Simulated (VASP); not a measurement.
Wanted: the native input for a VASP 6.6.1 run.

```yaml
Task: single point
Functional: PBE
Potentials_or_basis: VASP PAW PBE potentials, release 64 (Ta_pv, F)
Cutoff: 600 eV
k_mesh: 3 × 3 × 3
Occupations: fermi-dirac, width 0.1 eV
Spin: no spin polarisation
Dipole_correction: no
Further_INCAR_settings: ALGO = Normal; EDIFF = 1e-06; NBANDS = 24
```

The structure of TaF3 lies in POSCAR:

```
TaF3
1.0
    3.9012000000      0.0000000000      0.0000000000
    0.0000000000      3.9012000000      0.0000000000
    0.0000000000      0.0000000000      3.9012000000
Ta F
1 3
Direct
   -0.0030698268     -0.0001457142      0.0016165959
    0.5147785592      0.0025260592      0.0031440264
   -0.0136379580      0.4910016469     -0.0193330748
    0.0280960287      0.0078606226      0.5007921162
```

One way to write it, as run:

INCAR

```
ALGO     = Normal         # electronic algorithm
EDIFF    = 1E-6           # SCF threshold, eV
ENCUT    = 600            # plane-wave cutoff, eV
GGA      = PE             # functional
GGA_COMPAT= False        
ISIF     = 2              # what is computed and relaxed
ISMEAR   = -1             # smearing method
LASPH    = True           # aspherical terms in the spheres
LCHARG   = False          # write CHGCAR
LREAL    = False          # projectors in reciprocal space
LWAVE    = False          # write WAVECAR
NBANDS   = 24             # bands
NELM     = 120            # most SCF steps
PREC     = Accurate       # precision mode
SIGMA    = 0.1            # smearing width, eV
```

KPOINTS

```
k-points
0
Gamma
  3 3 3
```

Potentials or basis: VASP PAW PBE potentials, release 64 (Ta_pv, F).

Run with:

```sh
$ cat potpaw_PBE.64/Ta_pv/POTCAR potpaw_PBE.64/F/POTCAR > POTCAR
$ mpirun -np 1 vasp_std > vasp.out
```

Results of the run:

```
Pressure               : 27.6 GPa
Largest force          : 2.940 eV/Å
Band gap on the k mesh : zero (bands 16 and 17 overlap by 2.08 eV)
```

Caveat: the k points lie up to 0.54 Å⁻¹ apart, too coarse for converged energies and pressures of a metal; spin-orbit coupling is left out, which moves the levels of the heavy elements; forces of over 1 eV/Å act on the atoms, so gaps and moduli don't describe the material at rest.

Wall time 19 s on 1 thread of AMD EPYC 7R13 Processor (Zen 3) (shared host), peak memory 0.15 GiB.
